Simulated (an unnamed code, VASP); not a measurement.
SnO2 in VASP and in the unnamed code

The input POSCAR:

```
SnO2
1.0
    0.0000000000      2.4911580720      2.4911580720
    2.4911580720      0.0000000000      2.4911580720
    2.4911580720      2.4911580720      0.0000000000
Sn O
1 2
Direct
    0.0000000000      0.0000000000      0.0000000000
    0.2500000000      0.2500000000      0.2500000000
    0.7500000000      0.7500000000      0.7500000000
```

Contents of INCAR.step1:

```
SYSTEM = SnO2
PREC = Accurate
ENCUT = 1480
ISMEAR = 0
SIGMA = 0.01
LREAL = .FALSE.
LASPH = .TRUE.
NELM = 120
NBANDS = 20
GGA = PE
ALGO = Normal
EDIFF = 1E-5
LWAVE = .TRUE.
LCHARG = .FALSE.
GGA_COMPAT = .FALSE.
```

INCAR.step2

```
SYSTEM = SnO2
PREC = Accurate
ENCUT = 1480
EDIFF = 1E-6
ISMEAR = 0
SIGMA = 0.01
LREAL = .FALSE.
LASPH = .TRUE.
NELM = 120
ALGO = Normal
ISIF = 2
LWAVE = .FALSE.
LCHARG = .TRUE.
METAGGA = R2SCAN
LMIXTAU = .TRUE.
LELF = .TRUE.
LVHAR = .TRUE.
NBANDS = 20
ISTART = 1
GGA_COMPAT = .FALSE.
```

File KPOINTS:

```
Automatic mesh
0
G
  8 8 8
  0 0 0
```

Input for the unnamed code:

```yaml
crystal:
  lattice:
    - [0.0, 2.491158072, 2.491158072]
    - [2.491158072, 0.0, 2.491158072]
    - [2.491158072, 2.491158072, 0.0]
  atoms:
    - { symbol: Sn, position: [0.0, 0.0, 0.0] }
    - { symbol: O, position: [0.25, 0.25, 0.25] }
    - { symbol: O, position: [0.75, 0.75, 0.75] }
kpoints:
  mp_grid: { grid: [8, 8, 8] }
  band_path:
    path:
      - [0.0, 0.0, 0.0]
      - [0.5, 0.0, 0.5]
      - [0.625, 0.25, 0.625]
      - [0.375, 0.375, 0.75]
      - [0.5, 0.5, 0.5]
      - [0.5, 0.25, 0.75]
    npoints: 1
hamiltonian:
  xc: r2scan
scf:
  occupations: { method: fixed }
  n_extra_bands: 4
output:
  forces: true
  stress: true
  eigenvalues: true
```

Change from the starting cell: hydrostatic strain -1.7%.

Alike in both runs: task single point; functional r2SCAN; k mesh 8 × 8 × 8; no spin polarisation.

|  | VASP | unnamed code |
| --- | --- | --- |
| version | VASP 6.6.1 | unnamed code |
| potentials or method | VASP PAW PBE potentials, release 64 (Sn_d, O_h) | plane waves, PAW |
| plane-wave cutoff (eV) | 1480 | 500 |
| occupations | gaussian, width 0.01 eV | fixed |
| valence electrons in the cell | 26 | 26 |

```csv
,VASP,unnamed code,unnamed code less VASP
gap on the k mesh at the Fermi level (eV),1.41,1.38,-0.029
pressure (GPa),14.4,13.0,-1.43
```

VASP's potentials were made for PBE, not for r2SCAN.
